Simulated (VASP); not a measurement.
WS2: single point with r2SCAN

WS2:

```
W S
1.0
     0.00000    2.93116    2.93116
     2.93116    0.00000    2.93116
     2.93116    2.93116    0.00000
W S
1 2
Direct
  0.00000 0.00000 0.00000
  0.25000 0.25000 0.25000
  0.75000 0.75000 0.75000
```

```json
{"Program": "VASP 6.6.1", "Task": "single point", "Functional": "r2SCAN", "Potentials or basis": "VASP PAW PBE potentials, release 64 (W_sv, S)", "Cutoff": "550 eV", "k mesh": "6 × 6 × 6", "Occupations": "fermi-dirac, width 0.02 eV", "Spin": "no spin polarisation", "Dipole correction": "no", "Further INCAR settings": "ALGO = Normal; EDIFF = 1e-06; NBANDS = 20"}
```

- Pressure: -0.3 GPa
- Band gap on the k mesh: zero (bands 13 and 14 overlap by 1.29 eV)

Levels at points of the mesh, in eV from the Fermi level:
```
           k point  band 10  band 11  band 12  band 13  band 14  band 15  band 16  band 17
(0.00, 0.00, 0.00)    -1.07    -1.07    -0.96    -0.96    -0.96     4.89     4.89     4.89
(0.50, 0.00, 0.00)    -3.55    -3.55    -3.52    -0.45    -0.45     2.08     4.70     4.70
(0.50, 0.50, 0.00)    -2.93    -2.93    -1.27     0.24     0.62     2.30     3.81     3.81
```

Run time: 64 s on 1 thread of Intel Xeon 8481C, with other jobs on the host, peak memory 0.19 GiB.

Caveat: the structure was generated, so it needn't be the stable form of WS2; the PAW data sets were made with another functional, which shifts forces and pressure a little; spin-orbit coupling is left out, which moves the levels of the heavy elements.
